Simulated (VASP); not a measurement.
# H2Au12CCl2 in VASP: single point with PBE+D3(BJ)

Aim: the single point of H2Au12CCl2 with PBE+D3(BJ).

Program: VASP 6.6.1. These are calculated values, not measurements. Logs are shortened: lines on timing, memory, paths and dates and some standing lists are left out, and cuts for length are marked.

**1. The cell of the first run**

The cell holds a slab with vacuum, 17 atoms: a = 5.803 Å, b = 5.803 Å, c = 24.550 Å, α = 90.00°, β = 90.00°, γ = 120.00°.

**2. Single point, PBE+D3(BJ)**

Input file INCAR:

```
SYSTEM = H2Au12CCl2
ALGO = Normal
DIPOL = 0.5 0.5 0.499
EDIFF = 1E-7
ENCUT = 520
GGA = PE
IDIPOL = 3
ISIF = 2
ISMEAR = 0
IVDW = 12
LASPH = .True.
LCHARG = .False.
LDIPOL = .True.
LREAL = Auto
LWAVE = .False.
NBANDS = 90
NELM = 100
PREC = Accurate
SIGMA = 0.1
```

Input file KPOINTS:

```
k-points
0
Gamma
  4 4 1
  0 0 0
```

Input file POSCAR:

```
H2Au12CCl2
1.0
    5.8027911561      0.0000000000      0.0000000000
   -2.9013955780      5.0253645540      0.0000000000
    0.0000000000      0.0000000000     24.5495591388
Au Cl C H
12 2 1 2
Direct
    0.3333333333      0.1666666667      0.3258714323
    0.3333333333      0.6666666667      0.3258714323
    0.8333333333      0.1666666667      0.3258714323
    0.8333333333      0.6666666667      0.3258714323
    0.6647207143      0.3298349023      0.4275489007
    0.6641037295      0.8296919780      0.4274470485
    0.1643303876      0.3299721363      0.4274316312
    0.1645649664      0.8296093120      0.4275190913
   -0.0042964919      0.4935340618      0.5292779643
   -0.0046280282     -0.0073646130      0.5283796526
    0.4957943577      0.4927302028      0.5289227205
    0.4958825665     -0.0062143883      0.5295511745
    0.1173933529      0.5676682668      0.6692498743
   -0.1562803693     -0.0172702968      0.6694202071
    0.1562775657      0.2827883749      0.6699905695
    0.2645293843      0.2870380226      0.6330432554
    0.2626732018      0.2871501426      0.7070063347
```

Potentials or basis: VASP PAW PBE potentials, release 64 (Au, Cl, C, H).

On the command line:

```
> cat potpaw_PBE.64/Au/POTCAR potpaw_PBE.64/Cl/POTCAR potpaw_PBE.64/C/POTCAR potpaw_PBE.64/H/POTCAR > POTCAR
> mpirun -np 1 vasp_std > vasp.out
```

OUTCAR:

```text
SYSTEM = H2Au12CCl2
   EDIFF = 1E-7
   ENCUT = 520
   GGA = PE
   ISIF = 2
   ISMEAR = 0
   IVDW = 12
   LASPH = .True.
   LREAL = Auto
   NELM = 100
   PREC = Accurate
 IVDW          = 12

 ion  position               nearest neighbor table
   1  0.333  0.167  0.326-   2 2.90   2 2.90   4 2.90   4 2.90   3 2.90   3 2.90   5 3.00   7 3.00
                             8 3.02
   2  0.333  0.667  0.326-   1 2.90   1 2.90   3 2.90   3 2.90   4 2.90   4 2.90   6 3.00   8 3.00
                             7 3.01
   3  0.833  0.167  0.326-   4 2.90   4 2.90   2 2.90   2 2.90   1 2.90   1 2.90   7 3.00   5 3.00
                             6 3.01
   4  0.833  0.667  0.326-   3 2.90   3 2.90   1 2.90   1 2.90   2 2.90   2 2.90   8 3.00   6 3.00
                             5 3.02
   5  0.665  0.330  0.428-   7 2.90   8 2.90   6 2.90   6 2.90   8 2.90   7 2.90  11 3.00   9 3.00
                             1 3.00   3 3.00   4 3.02  12 3.02
   6  0.664  0.830  0.427-   8 2.90   7 2.90   5 2.90   5 2.90   7 2.90   8 2.90  10 2.99   2 3.00
                             4 3.00  12 3.01  11 3.01   3 3.01
   7  0.164  0.330  0.427-   8 2.90   5 2.90   6 2.90   6 2.90   5 2.90   8 2.90  11 3.00   3 3.00
                             1 3.00  10 3.00   9 3.01   2 3.01
   8  0.165  0.830  0.428-   6 2.90   7 2.90   5 2.90   5 2.90   7 2.90   6 2.90  10 2.99   4 3.00
                             2 3.00  12 3.01   9 3.02   1 3.02
   9  0.996  0.494  0.529-  10 2.90  11 2.90  12 2.90  12 2.90  11 2.90  10 2.91   5 3.00   7 3.01
                             8 3.02
  10  0.995  0.993  0.528-   9 2.90  11 2.90  12 2.90  12 2.90  11 2.90   9 2.91   6 2.99   8 2.99
                             7 3.00
  11  0.496  0.493  0.529-  12 2.90   9 2.90  10 2.90  10 2.90   9 2.90  12 2.91   5 3.00   7 3.00
                             6 3.01
  12  0.496  0.994  0.530-  11 2.90   9 2.90  10 2.90  10 2.90   9 2.90  11 2.91   8 3.01   6 3.01
                             5 3.02
  13  0.117  0.568  0.669-  15 1.78
  14  0.844  0.983  0.669-  15 1.78
  15  0.156  0.283  0.670-  17 1.09  16 1.10  13 1.78  14 1.78
  16  0.265  0.287  0.633-  15 1.10
  17  0.263  0.287  0.707-  15 1.09

  LATTYP: Found a hexagonal cell.
 ALAT       =     5.8027911561
 C/A-ratio  =     4.2306466799

  Lattice vectors:

 A1 = (   5.8027911561,   0.0000000000,   0.0000000000)
 A2 = (  -2.9013955780,   5.0253645540,   0.0000000000)
 A3 = (   0.0000000000,   0.0000000000,  24.5495591388)

Analysis of symmetry for initial positions (statically):
=====================================================================
 Subroutine PRICEL returns:
 Original cell was already a primitive cell.

 Routine SETGRP: Setting up the symmetry group for a
 hexagonal supercell.

 Subroutine GETGRP returns: Found  1 space group operations
 (whereof  1 operations were pure point group operations)
 out of a pool of 24 trial point group operations.

The static configuration has the point symmetry C_1 .

Analysis of symmetry for dynamics (positions and initial velocities):
=====================================================================
 Subroutine PRICEL returns:
 Original cell was already a primitive cell.

 Routine SETGRP: Setting up the symmetry group for a
 hexagonal supercell.

 Subroutine GETGRP returns: Found  1 space group operations
 (whereof  1 operations were pure point group operations)
 out of a pool of 24 trial point group operations.

The dynamic configuration has the point symmetry C_1 .

 Subroutine INISYM returns: Found  1 space group operations
 (whereof  1 operations are pure point group operations),
 and found     1 'primitive' translations

----------------------------------------------------------------------------------------

                                     Primitive cell

  volume of cell :     715.8932

  direct lattice vectors                    reciprocal lattice vectors
     5.802791156  0.000000000  0.000000000     0.172330862  0.099495269  0.000000000
    -2.901395578  5.025364554  0.000000000     0.000000000  0.198990539  0.000000000
     0.000000000  0.000000000 24.549559139     0.000000000  0.000000000  0.040733929

  length of vectors
     5.802791156  5.802791156 24.549559139     0.198990539  0.198990539  0.040733929

  position of ions in fractional coordinates (direct lattice)
     0.333333333  0.166666667  0.325871432
     0.333333333  0.666666667  0.325871432
     0.833333333  0.166666667  0.325871432
     0.833333333  0.666666667  0.325871432
     0.664720714  0.329834902  0.427548901
     0.664103729  0.829691978  0.427447048
[... 9 lines left out ...]
     0.264529384  0.287038023  0.633043255
     0.262673202  0.287150143  0.707006335
[... 41 lines left out ...]

 Subroutine IBZKPT returns following result:
 ===========================================

 Found     10 irreducible k-points:

 Following reciprocal coordinates:
            Coordinates               Weight
  0.000000  0.000000  0.000000      1.000000
  0.250000 -0.000000  0.000000      2.000000
  0.000000  0.250000  0.000000      2.000000
 -0.250000  0.250000  0.000000      2.000000
  0.500000 -0.000000  0.000000      1.000000
  0.000000  0.500000  0.000000      1.000000
  0.500000  0.500000  0.000000      1.000000
  0.250000  0.250000  0.000000      2.000000
 -0.250000  0.500000  0.000000      2.000000
  0.500000  0.250000  0.000000      2.000000
   k-points           NKPTS =     10   k-points in BZ     NKDIM =     10   number of bands    NBANDS=     90
   number of dos      NEDOS =    301   number of ions     NIONS =     17
   total plane-waves  NPLWV = 442368
   dimension x,y,z NGX =    48 NGY =   48 NGZ =  192
   dimension x,y,z NGXF=    96 NGYF=   96 NGZF=  384
   ions per type =              12   2   1   2
   NGX,Y,Z   is equivalent  to a cutoff of  13.75, 13.75, 13.00 a.u.
   NGXF,Y,Z  is equivalent  to a cutoff of  27.50, 27.50, 26.00 a.u.
 SYSTEM =  H2Au12CCl2
   PREC   = accura    normal or accurate (medium, high low for compatibility)
   ISTART =      0    job   : 0-new  1-cont  2-samecut
   ICHARG =      2    charge: 1-file 2-atom 10-const
   ISPIN  =      1    spin polarized calculation?
   LNONCOLLINEAR =      F non collinear calculations
   LSORBIT =      F    spin-orbit coupling
   LASPH  =      T    aspherical Exc in radial PAW
   ENCUT  =  520.0 eV  38.22 Ry    6.18 a.u.  10.79 10.79 45.65*2*pi/ulx,y,z
   NELM   =    100;   NELMIN=  2; NELMDL= -5     # of ELM steps
   EDIFF  = 0.1E-06   stopping-criterion for ELM
   LREAL  =      T    real-space projection
   EDIFFG = 0.1E-05   stopping-criterion for IOM
   NSW    =      0    number of steps for IOM
   IBRION =     -1    ionic relax: 0-MD 1-quasi-New 2-CG
   NFREE  =      0    steps in history (QN), initial steepest desc. (CG)
   ISIF   =      2    stress and relaxation
   ISYM   =      2    0-nonsym 1-usesym 2-fastsym
   POTIM  = 0.5000    time-step for ionic-motion
   TEBEG  =    0.0;   TEEND  =   0.0 temperature during run
   PSTRESS=    0.0 pullay stress
   NELECT =     152.0000    total number of electrons
   NUPDOWN=      -1.0000    fix difference up-down
   EMIN   =  10.00;   EMAX   =-10.00  energy-range for DOS
   EFERMI =   0.00;   METHOD = LEGACY
   ISMEAR =     0;   SIGMA  =   0.10  broadening in eV -4-tet -1-fermi 0-gaus
   EFERMI_NEDOS =   21; number of points for ismear=-14 and -15
   IALGO  =     38    algorithm
   IMIX   =      4    mixing-type and parameters
     AMIX     =   0.40;   BMIX     =  1.00
     AMIX_MAG =   1.60;   BMIX_MAG =  1.00
  volume/ion in A,a.u.               =      42.11       284.18
  Fermi-wavevector in a.u.,A,eV,Ry     =   0.976652  1.845605 12.977912  0.953850
  Thomas-Fermi vector in A             =   2.107288
   LORBIT       =      0    0 simple, 1 ext, 2 COOP (PROOUT), +10 PAW based schemes
   GGA     = PE    functional components
   LHFCALC =     F    Hartree Fock is set to
   AEXX    =    0.0000 exact exchange contribution
   IVDW    =    12    specifies the selected vdW correction
   LEPSILON=     F    determine dielectric tensor
   LRPA    =     F    only Hartree local field effects (RPA)
 non-spin polarized calculation
 Gauss-broadening in eV      SIGMA  =   0.10
  energy-cutoff  :      520.00
  volume of cell :      715.89
 maximum number of plane-waves:     19315
 NGX is ok and might be reduce to    48

 dipolmoment           0.000000      0.000000      0.001497 electrons x Angstroem

 number of electron     152.0000003 magnetization

 dipolmoment           0.000000      0.000000     -0.080544 electrons x Angstroem

 Free energy of the ion-electron system (eV)
  ---------------------------------------------------
  ext. energy  EPLUGINS =         0.00000000
  ---------------------------------------------------
  free energy    TOTEN  =       -57.09556968 eV

  energy without entropy =      -57.05414785  energy(sigma->0) =      -57.07485876

 E-fermi :  -0.2207     XC(G=0):  -5.2884

 val. band max:       -0.3627829612   @ k =   0.5000   0.5000   0.0000
 cond. band min:      -0.1592561594   @ k =   0.5000   0.5000   0.0000
 fundamental gap:      0.2035268019
 Fermi energy:        -0.2206671088

 k-point     1 :       0.0000    0.0000    0.0000
  band No.  band energies     occupation
      1     -18.1335      2.00000
      2     -16.1258      2.00000
      3     -11.9115      2.00000
      4      -8.9214      2.00000
      5      -7.7220      2.00000
      6      -7.4259      2.00000
[... 899 lines left out ...]
     87       4.4149      0.00000
     88       4.5728      0.00000
 [bands above 88 left out]

------------------------ aborting loop because EDIFF is reached ----------------------------------------

 vacuum level on the upper side and lower side of the slab       (xc-potential included)        -0.287         0.197

 Edisp (eV)   -5.86500

 E8    (eV) :    -2.6626

  FORCE on cell =-STRESS in cart. coord.  units (eV):
  Direction    XX          YY          ZZ          XY          YZ          ZX
  --------------------------------------------------------------------------------------
  -------------------------------------------------------------------------------------
  Total     -17.39385   -17.22340    -0.28246    -0.06451     0.12030     0.02057
  in kB     -38.92764   -38.54617    -0.63214    -0.14438     0.26923     0.04603
  external pressure =      -26.04 kB  Pullay stress =        0.00 kB

 VOLUME and BASIS-vectors are now :
 -----------------------------------------------------------------------------
  energy-cutoff  :      520.00
  volume of cell :      715.89
      direct lattice vectors                 reciprocal lattice vectors
     5.802791156  0.000000000  0.000000000     0.172330862  0.099495269  0.000000000
    -2.901395578  5.025364554  0.000000000     0.000000000  0.198990539  0.000000000
     0.000000000  0.000000000 24.549559139     0.000000000  0.000000000  0.040733929

 POSITION                                       TOTAL-FORCE (eV/Angst)
 -----------------------------------------------------------------------------------
      1.45070      0.83756      8.00000         0.001325     -0.001449      0.008155
     -0.00000      3.35024      8.00000         0.000975     -0.005896      0.003794
      4.35209      0.83756      8.00000        -0.002260     -0.004745     -0.002784
      2.90140      3.35024      8.00000        -0.002371     -0.007327      0.002734
      2.90025      1.65754     10.49614         0.000007      0.001646     -0.003348
      1.44639      4.16950     10.49364         0.000884      0.002804     -0.003416
[... 9 lines left out ...]
      0.70220      1.44247     15.54093         0.017395      0.003677     -0.019278
      0.69110      1.44303     17.35669         0.009348      0.004111      0.017665
 -----------------------------------------------------------------------------------
    total drift:                                0.000095      0.012934     -0.001069

  FREE ENERGIE OF THE ION-ELECTRON SYSTEM (eV)
  ---------------------------------------------------
  free  energy   TOTEN  =       -62.9605744796 eV

  energy  without entropy=      -62.9191526574  energy(sigma->0) =      -62.93986357

 vacuum level on the upper side and lower side of the slab         4.519         5.013
```

Run time: 67 min. Hardware: 1 thread of Intel Xeon 8259CL, shared host; peak memory 1.1 GiB.

What came out:

| Item | Value |
| --- | --- |
| Free energy | -62.9606 eV |
| Largest force | 0.106 eV/Å |
| Band gap on the k mesh | zero (bands 76 and 77 overlap by 0.71 eV) |
| Dispersion energy per atom | -0.345 eV |

Forces in eV/Å, atoms in the order of the input:
```
Au   0.001 -0.001  0.008
Au   0.001 -0.006  0.004
Au  -0.002 -0.005 -0.003
Au  -0.002 -0.007  0.003
Au   0.000  0.002 -0.003
Au   0.001  0.003 -0.003
Au   0.000  0.001 -0.003
Au  -0.001  0.002 -0.002
Au   0.001 -0.001 -0.001
Au  -0.001  0.002  0.003
Au  -0.002 -0.003  0.000
Au  -0.002  0.000 -0.002
Cl   0.045 -0.066  0.003
Cl   0.042  0.070  0.000
C   -0.106  0.002 -0.002
H    0.017  0.004 -0.019
H    0.009  0.004  0.018
```

Levels at points of the mesh, in eV from the Fermi level:
```csv
k point,band 72,band 73,band 74,band 75,band 76,band 77,band 78,band 79,band 80,band 81
"(0.00, 0.00, 0.00)",-1.56,-1.56,0.27,0.29,0.30,0.36,1.20,1.21,1.22,1.40
"(0.50, 0.00, 0.00)",-2.09,-1.88,-1.87,-0.21,-0.15,0.06,0.06,1.02,1.05,2.76
"(0.00, 0.50, 0.00)",-2.07,-1.89,-1.89,-0.21,-0.17,0.06,0.06,1.03,1.04,2.62
"(0.50, 0.50, 0.00)",-2.09,-1.88,-1.88,-0.21,-0.14,0.06,0.07,1.02,1.04,2.76
```

Caveat: spin-orbit coupling is left out, which moves the levels of the heavy elements.

The gap in the log of VASP goes by the Fermi energy; the results here count the filled bands.